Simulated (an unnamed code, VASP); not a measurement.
# Two plane-wave programs on Nb2As

```
Nb As
1.0
     0.00000    3.13124    3.13124
     3.13124    0.00000    3.13124
     3.13124    3.13124    0.00000
Nb As
2 1
Direct
  0.25000 0.25000 0.25000
  0.75000 0.75000 0.75000
  0.50000 0.50000 0.50000
```

Alike in both runs: task relaxation of cell and atoms; functional PBE; k mesh 6 × 6 × 6; occupations gaussian, width 0.1 eV; no spin polarisation.

```csv
,VASP,unnamed code
version,VASP 6.6.1,unnamed code
potentials or method,"VASP PAW PBE potentials, release 64 (Nb_sv, As), cutoff 600 eV","scalar-relativistic, plane waves, PAW"
valence electrons in the cell,31,41
```

VASP gave:

- gap on the k mesh at the Fermi level, each at its own relaxed structure (eV): none
- relaxed volume (Å³/atom): 19.16
- relaxed length of the cell vector where the two differ most (Å): 4.332

Question: Estimate the unnamed code's values.

Answer: gap on the k mesh at the Fermi level, each at its own relaxed structure (eV): none; relaxed volume (Å³/atom): 19.10; relaxed length of the cell vector where the two differ most (Å): 4.327.

A gap of «none» marks a metal or a gap that the smearing closes. VASP's potentials hold 31 valence electrons a cell and the unnamed code's 41, so a difference there can come from the potentials and not from the codes.

Run times:

- unnamed code: 8.5 s of wall time on 1 thread of an Arm Neoverse V2, started by `dft run input.yaml --threads 1 --pin off --max-ram 2048MiB --backend cpu --events-out ev --progress --plain --runs-dir out`.

Each run was timed once on a host shared with other jobs, which can slow it. The unnamed code's time covers its whole relaxation, of 5 steps. The unnamed code was a development build.
